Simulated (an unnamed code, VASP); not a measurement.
One calculation of WSe2, two programs

```xyz
3
Lattice="3.2820 0.0000 0.0000 -1.6410 2.8423 0.0000 0.0000 0.0000 21.3500" Properties=species:S:1:pos:R:3 pbc="T T T"
Se    1.6410    0.9474    9.0000
Se    1.6410    0.9474   12.3500
W     0.0000    1.8949   10.6750
```

Alike in both runs: task relaxation of the atoms; functional PBEsol; k mesh 12 × 12 × 1; occupations gaussian, width 0.02 eV; no spin polarisation.

|  | VASP | unnamed code |
| --- | --- | --- |
| version | VASP 6.6.1 | unnamed code |
| potentials or method | VASP PAW PBE potentials, release 64 (Se, W_sv) | scalar-relativistic, plane waves, PAW |
| plane-wave cutoff (eV) | 520 | 420 |
| valence electrons in the cell | 26 | 46 |

|  | VASP | unnamed code | unnamed code less VASP |
| --- | --- | --- | --- |
| gap on the k mesh at the Fermi level, each at its own relaxed structure (eV) | 1.65 | 1.64 | -0.004 |

VASP's potentials were made for PBE, not for PBEsol. VASP's potentials hold 26 valence electrons a cell and the unnamed code's 46, so a difference there can come from the potentials and not from the codes. The unnamed code's warnings: slab cell height set, xc potential rough in thin density.

Neither program's run includes spin-orbit coupling.

How long it took:

|  | VASP | unnamed code |
| --- | --- | --- |
| wall time | not given | 15 s |
| run on | 1 core | 4 threads |
| processor | Intel Xeon 8259CL | Intel Xeon Platinum 8259CL (Skylake/Cascade Lake) |
| launch command | `mpirun -np 1 vasp_std > vasp.out` | `dft run input.yaml --threads 4 --pin off --max-ram 14336MiB --backend cpu --events-out ev --progress --plain --runs-dir out` |

Each time is that of a single run on a host shared with other jobs, which can slow it. The unnamed code's time covers its whole relaxation, of 3 steps. The unnamed code was a development build.
